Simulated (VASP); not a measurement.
# Pd (P6/mmm) in VASP: further runs

The runs below take Pd through single point, with BLYP.

Program: VASP 6.6.1. These are calculated values, not measurements. Logs are shortened: lines on timing, memory, paths and dates and some standing lists are left out, and cuts for length are marked.

### Step 1. The cell of the first run

It takes space group P6/mmm (No. 191, hexagonal). The conventional cell has a = 4.605 Å, b = 4.605 Å, c = 2.734 Å, α = 90.00°, β = 90.00°, γ = 120.00°. Pd (site symmetry 6/mmm) has 14 Pd at 2.73 to 2.99 Å within 3.6 Å. Within 3.5 Å of Pd (site symmetry -6m2) lie 11 Pd at 2.66 to 2.99 Å.

This isn't the form of Pd at room conditions, which is fcc.

### Step 2. Single point, BLYP

INCAR reads:

```
PREC = Accurate
ENCUT = 520
EDIFF = 1E-6
ISMEAR = -1
SIGMA = 0.1
LREAL = F
LASPH = T
NELM = 60
ALGO = Normal
ISIF = 2
LWAVE = F
LCHARG = F
GGA = B5
ALDAX = 1.0
AGGAX = 1.0
AGGAC = 1.0
ALDAC = 0.0
NBANDS = 22
```

KPOINTS reads:

```
regular mesh
0
Gamma
  8 8 12
```

POSCAR reads:

```
Pd
1.0
    4.6049290045      0.0000000000      0.0000000000
   -2.3024645023      3.9879855005      0.0000000000
    0.0000000000      0.0000000000      2.7336891822
Pd
3
Direct
    0.0000000000      1.0000000000      1.0000000000
    0.3333333333      0.6666666667      0.5000000000
    0.6666666667      0.3333333333      0.5000000000
```

Potentials or basis: VASP PAW PBE potentials, release 64 (Pd).

The run is started by

```sh
$ cat potpaw_PBE.64/Pd/POTCAR > POTCAR
$ mpirun -np 1 vasp_std > vasp.out
```

OUTCAR:

```text
PREC = Accurate
   ENCUT = 520
   EDIFF = 1E-6
   ISMEAR = -1
   LREAL = F
   LASPH = T
   NELM = 60
   ISIF = 2
   GGA = B5

 ion  position               nearest neighbor table
   1  0.000  0.000  0.000-   2 2.99   3 2.99   2 2.99   3 2.99   3 2.99   3 2.99   2 2.99   2 2.99
                             3 2.99   3 2.99   2 2.99   2 2.99
   2  0.333  0.667  0.500-   3 2.66   3 2.66   3 2.66   1 2.99   1 2.99   1 2.99   1 2.99   1 2.99
                             1 2.99
   3  0.667  0.333  0.500-   2 2.66   2 2.66   2 2.66   1 2.99   1 2.99   1 2.99   1 2.99   1 2.99
                             1 2.99

  LATTYP: Found a hexagonal cell.
 ALAT       =     4.6049290045
 C/A-ratio  =     0.5936441538

  Lattice vectors:

 A1 = (   4.6049290045,   0.0000000000,   0.0000000000)
 A2 = (  -2.3024645023,   3.9879855005,   0.0000000000)
 A3 = (   0.0000000000,   0.0000000000,   2.7336891822)

Analysis of symmetry for initial positions (statically):
=====================================================================
 Subroutine PRICEL returns:
 Original cell was already a primitive cell.

 Routine SETGRP: Setting up the symmetry group for a
 hexagonal supercell.

 Subroutine GETGRP returns: Found 24 space group operations
 (whereof 24 operations were pure point group operations)
 out of a pool of 24 trial point group operations.

The static configuration has the point symmetry D_6h.

Analysis of symmetry for dynamics (positions and initial velocities):
=====================================================================
 Subroutine PRICEL returns:
 Original cell was already a primitive cell.

 Routine SETGRP: Setting up the symmetry group for a
 hexagonal supercell.

 Subroutine GETGRP returns: Found 24 space group operations
 (whereof 24 operations were pure point group operations)
 out of a pool of 24 trial point group operations.

The dynamic configuration has the point symmetry D_6h.

 Subroutine INISYM returns: Found 24 space group operations
 (whereof 24 operations are pure point group operations),
 and found     1 'primitive' translations

----------------------------------------------------------------------------------------

                                     Primitive cell

  volume of cell :      50.2025

  direct lattice vectors                    reciprocal lattice vectors
     4.604929004  0.000000000  0.000000000     0.217158614  0.125376584  0.000000000
    -2.302464502  3.987985500  0.000000000     0.000000000  0.250753168  0.000000000
     0.000000000  0.000000000  2.733689182     0.000000000  0.000000000  0.365806035

  length of vectors
     4.604929004  4.604929005  2.733689182     0.250753168  0.250753168  0.365806035

  position of ions in fractional coordinates (direct lattice)
     0.000000000  0.000000000  0.000000000
     0.333333333  0.666666667  0.500000000
     0.666666667  0.333333333  0.500000000

  ion indices of the primitive-cell ions
   primitive index   ion index
                 1           1
                 2           2
                 3           3

----------------------------------------------------------------------------------------

 KPOINTS: regular mesh

Automatic generation of k-mesh.
 Grid dimensions read from file:
 generate k-points for:    8    8   12

 Generating k-lattice:

  Cartesian coordinates                     Fractional coordinates (reciprocal lattice)
     0.027144827  0.015672073  0.000000000     0.125000000  0.000000000  0.000000000
     0.000000000  0.031344146  0.000000000     0.000000000  0.125000000  0.000000000
     0.000000000  0.000000000  0.030483836     0.000000000  0.000000000  0.083333333

  Length of vectors
     0.031344146  0.031344146  0.030483836

  Shift w.r.t. Gamma in fractional coordinates (k-lattice)
     0.000000000  0.000000000  0.000000000

 Subroutine IBZKPT returns following result:
 ===========================================

 Found     70 irreducible k-points:

 Following reciprocal coordinates:
            Coordinates               Weight
  0.000000  0.000000  0.000000      1.000000
  0.125000  0.000000  0.000000      6.000000
  0.250000  0.000000  0.000000      6.000000
  0.375000  0.000000  0.000000      6.000000
  0.500000  0.000000  0.000000      3.000000
  0.125000  0.125000  0.000000      6.000000
[... 16 lines left out ...]
  0.250000  0.000000  0.166667     12.000000
  0.375000  0.000000  0.166667     12.000000
 [... further k-points ...]
   k-points           NKPTS =     70   k-points in BZ     NKDIM =     70   number of bands    NBANDS=     22
   number of dos      NEDOS =    301   number of ions     NIONS =      3
   total plane-waves  NPLWV =  25920
   dimension x,y,z NGX =    36 NGY =   36 NGZ =   20
   dimension x,y,z NGXF=    72 NGYF=   72 NGZF=   40
   ions per type =               3
   NGX,Y,Z   is equivalent  to a cutoff of  13.00, 13.00, 12.16 a.u.
   NGXF,Y,Z  is equivalent  to a cutoff of  25.99, 25.99, 24.33 a.u.
 SYSTEM =  unknown system
   PREC   = accura    normal or accurate (medium, high low for compatibility)
   ISTART =      0    job   : 0-new  1-cont  2-samecut
   ICHARG =      2    charge: 1-file 2-atom 10-const
   ISPIN  =      1    spin polarized calculation?
   LNONCOLLINEAR =      F non collinear calculations
   LSORBIT =      F    spin-orbit coupling
   LASPH  =      T    aspherical Exc in radial PAW
   ENCUT  =  520.0 eV  38.22 Ry    6.18 a.u.   8.56  8.56  5.08*2*pi/ulx,y,z
   NELM   =     60;   NELMIN=  2; NELMDL= -5     # of ELM steps
   EDIFF  = 0.1E-05   stopping-criterion for ELM
   LREAL  =      F    real-space projection
   EDIFFG = 0.1E-04   stopping-criterion for IOM
   NSW    =      0    number of steps for IOM
   IBRION =     -1    ionic relax: 0-MD 1-quasi-New 2-CG
   NFREE  =      0    steps in history (QN), initial steepest desc. (CG)
   ISIF   =      2    stress and relaxation
   ISYM   =      2    0-nonsym 1-usesym 2-fastsym
   POTIM  = 0.5000    time-step for ionic-motion
   TEBEG  =    0.0;   TEEND  =   0.0 temperature during run
   PSTRESS=    0.0 pullay stress
   NELECT =      30.0000    total number of electrons
   NUPDOWN=      -1.0000    fix difference up-down
   EMIN   =  10.00;   EMAX   =-10.00  energy-range for DOS
   EFERMI =   0.00;   METHOD = LEGACY
   ISMEAR =    -1;   SIGMA  =   0.10  broadening in eV -4-tet -1-fermi 0-gaus
   EFERMI_NEDOS =   21; number of points for ismear=-14 and -15
   IALGO  =     38    algorithm
   IMIX   =      4    mixing-type and parameters
     AMIX     =   0.40;   BMIX     =  1.00
     AMIX_MAG =   1.60;   BMIX_MAG =  1.00
  volume/ion in A,a.u.               =      16.73       112.93
  Fermi-wavevector in a.u.,A,eV,Ry     =   1.378923  2.605787 25.870509  1.901429
  Thomas-Fermi vector in A             =   2.503940
   LORBIT       =      0    0 simple, 1 ext, 2 COOP (PROOUT), +10 PAW based schemes
   GGA     = B5    functional components
   LHFCALC =     F    Hartree Fock is set to
   AEXX    =    0.0000 exact exchange contribution
   IVDW    =     0    specifies the selected vdW correction
   LEPSILON=     F    determine dielectric tensor
   LRPA    =     F    only Hartree local field effects (RPA)
 non-spin polarized calculation
  energy-cutoff  :      520.00
  volume of cell :       50.20
 maximum number of plane-waves:      1384
 NGX is ok and might be reduce to    36

 number of electron      30.0000014 magnetization

 Free energy of the ion-electron system (eV)
  ---------------------------------------------------
  ext. energy  EPLUGINS =         0.00000000
  ---------------------------------------------------
  free energy    TOTEN  =       -13.00210451 eV

  energy without entropy =      -12.81304901  energy(sigma->0) =      -12.90757676

 E-fermi :   8.3319     XC(G=0): -11.7864

 val. band max:        8.3267746466   @ k =   0.3750   0.0000   0.1667
 cond. band min:       8.3336702107   @ k =   0.0000   0.0000   0.0833
 fundamental gap:      0.0068955642
 Fermi energy:         8.3318978470

 k-point     1 :       0.0000    0.0000    0.0000
  band No.  band energies     occupation
      1       2.2350      2.00000
      2       4.0032      2.00000
      3       5.2256      2.00000
      4       5.5894      2.00000
      5       5.6561      2.00000
      6       5.6561      2.00000
[... 14 lines left out ...]
     21      15.7090      0.00000
     22      16.0092      0.00000

 k-point     2 :       0.1250    0.0000    0.0000
  band No.  band energies     occupation
      1       2.4113      2.00000
      2       4.0536      2.00000
      3       5.0561      2.00000
      4       5.2063      2.00000
      5       5.3280      2.00000
      6       5.5713      2.00000
[... 14 lines left out ...]
     21      17.2666      0.00000
     22      18.0471      0.00000

 k-point     3 :       0.2500    0.0000    0.0000
  band No.  band energies     occupation
      1       2.9094      2.00000
      2       4.1605      2.00000
      3       4.5726      2.00000
      4       5.0098      2.00000
      5       5.1456      2.00000
      6       5.4628      2.00000
[... 14 lines left out ...]
     21      19.1576      0.00000
     22      20.5074      0.00000

 k-point     4 :       0.3750    0.0000    0.0000
  band No.  band energies     occupation
      1       3.6035      2.00000
      2       4.0403      2.00000
      3       4.5073      2.00000
      4       4.8265      2.00000
      5       5.0985      2.00000
      6       5.2672      2.00000
[... 14 lines left out ...]
     21      21.0818      0.00000
     22      22.6121      0.00000

 k-point     5 :       0.5000    0.0000    0.0000
  band No.  band energies     occupation
      1       3.8617      2.00000
      2       4.2813      2.00000
      3       4.3237      2.00000
      4       4.9030      2.00000
      5       5.0192      2.00000
      6       5.1038      2.00000
[... 417 lines left out ...]
 k-point    22 :       0.1250    0.0000    0.1667
  band No.  band energies     occupation
      1       3.0220      2.00000
      2       4.6064      2.00000
      3       5.0046      2.00000
      4       5.1277      2.00000
      5       5.4690      2.00000
      6       5.6320      2.00000
[... 14 lines left out ...]
     21      17.8472      0.00000
     22      18.5775      0.00000

 k-point    23 :       0.2500    0.0000    0.1667
  band No.  band energies     occupation
      1       3.4745      2.00000
      2       4.6309      2.00000
      3       4.7565      2.00000
      4       5.0451      2.00000
      5       5.3840      2.00000
      6       5.7980      2.00000
[... 14 lines left out ...]
     21      19.6686      0.00000
     22      20.4249      0.00000

 k-point    24 :       0.3750    0.0000    0.1667
  band No.  band energies     occupation
      1       4.1086      2.00000
      2       4.3514      2.00000
      3       4.9577      2.00000
      4       5.0515      2.00000
      5       5.2075      2.00000
      6       5.6320      2.00000
[... 14 lines left out ...]
     21      21.5554      0.00000
     22      21.5557      0.00000

 [... further k-points ...]
[... 5 lines left out ...]
  --------------------------------------------------------------------------------------
  -------------------------------------------------------------------------------------
  Total        0.0660131      0.0660131      0.0879730     -0.0000000      0.0000000     -0.0000000
  in kB        2.1067611      2.1067611      2.8075942     -0.0000000      0.0000000     -0.0000000
  external PRESSURE =       2.3403721 kB  Pullay stress =       0.0000000 kB

 VOLUME and BASIS-vectors are now :
 -----------------------------------------------------------------------------
  energy-cutoff  :      520.00
  volume of cell :       50.20
      direct lattice vectors                 reciprocal lattice vectors
     4.604929004  0.000000000  0.000000000     0.217158614  0.125376584  0.000000000
    -2.302464502  3.987985500  0.000000000     0.000000000  0.250753168  0.000000000
     0.000000000  0.000000000  2.733689182     0.000000000  0.000000000  0.365806035

 POSITION                                       TOTAL-FORCE (eV/Angst)
 -----------------------------------------------------------------------------------
      0.00000      0.00000      0.00000         0.000000      0.000000      0.000000
     -0.00000      2.65866      1.36684        -0.000000      0.000000     -0.000000
      2.30246      1.32933      1.36684         0.000000     -0.000000      0.000000
 -----------------------------------------------------------------------------------
    total drift:                                0.000000      0.000000     -0.000000

  FREE ENERGIE OF THE ION-ELECTRON SYSTEM (eV)
  ---------------------------------------------------
  free  energy   TOTEN  =       -13.0021045091 eV

  energy  without entropy=      -12.8130490114  energy(sigma->0) =      -12.90757676
```

Wall time 93 s (1 thread of Intel Xeon 8259CL, shared host); peak memory 0.2 GiB.

Results:

| Quantity | Value |
| --- | --- |
| Free energy | -13.0021 eV |
| Pressure | 0.2 GPa |
| Band gap on the k mesh | zero (bands 15 and 16 overlap by 0.83 eV) |

Levels at points of the mesh, in eV from the Fermi level:
```
           k point  band 13  band 14  band 15  band 16  band 17  band 18
(0.00, 0.00, 0.00)    -1.23    -1.23     0.06     0.06     7.10     7.10
(0.50, 0.00, 0.00)    -0.35    -0.34    -0.26    -0.03     0.12     1.70
(0.00, 0.00, 0.50)    -0.20    -0.20     0.58     2.32     3.00     8.98
(0.50, 0.00, 0.50)    -0.40     0.08     0.33     3.09     3.18     6.12
```

Caveat: the PAW data sets were made with another functional, which shifts forces and pressure a little.

### Step 3. Single point, BLYP (14.73 Å³/atom)

This run uses another cell than the first one, of 14.73 Å³/atom.

INCAR reads:

```
SYSTEM = Pd
AGGAC    = 1.0          
AGGAX    = 1.0          
ALDAC    = 0.0          
ALDAX    = 1.0          
ALGO     = Normal         ! electronic algorithm
EDIFF    = 1E-6           ! SCF threshold, eV
ENCUT    = 520            ! plane-wave cutoff, eV
GGA      = B5             ! functional
ISIF     = 2              ! what is computed and relaxed
ISMEAR   = -1             ! smearing method
LASPH    = .TRUE.         ! aspherical terms in the spheres
LCHARG   = .FALSE.        ! write CHGCAR
LREAL    = .FALSE.        ! projectors in reciprocal space
LWAVE    = .FALSE.        ! write WAVECAR
NBANDS   = 22             ! bands
NELM     = 100            ! most SCF steps
PREC     = Accurate       ! precision mode
SIGMA    = 0.1            ! smearing width, eV
```

KPOINTS reads:

```
k-points
0
G
  9 9 13
  0 0 0
```

POSCAR reads:

```
Pd
1.0
    4.4128296545      0.0000000000      0.0000000000
   -2.2064148273      3.8216225834      0.0000000000
    0.0000000000      0.0000000000      2.6196505261
Pd
3
Direct
    0.0000000000      1.0000000000      1.0000000000
    0.3333333333      0.6666666667      0.5000000000
    0.6666666667      0.3333333333      0.5000000000
```

Potentials or basis: VASP PAW PBE potentials, release 64 (Pd).

The run is started by

```sh
$ cat potpaw_PBE.64/Pd/POTCAR > POTCAR
$ mpirun -np 1 vasp_std > vasp.out
```

Wall time 2.1 min (1 thread of Intel Xeon 8259CL, shared host); peak memory 0.21 GiB.

It converged, with:

```yaml
Free_energy: -12.6026 eV
Pressure: 23.6 GPa
Band_gap_on_the_k_mesh: zero (bands 15 and 16 overlap by 0.94 eV)
```

Stress tensor (GPa, compression positive):
```
23.48  0.00  0.00
 0.00 23.48  0.00
 0.00  0.00 23.93
```

Levels at points of the mesh, in eV from the Fermi level:
```tsv
k point	band 11	band 12	band 13	band 14	band 15	band 16	band 17	band 18	band 19	band 20
(0.00, 0.00, 0.00)	-1.64	-1.64	-1.51	-1.51	0.12	0.12	7.73	7.73	7.77	7.77
```

Caveat: the cell stands under pressure; the PAW data sets were made with another functional, which shifts forces and pressure a little.

[end of part 1 of 2]
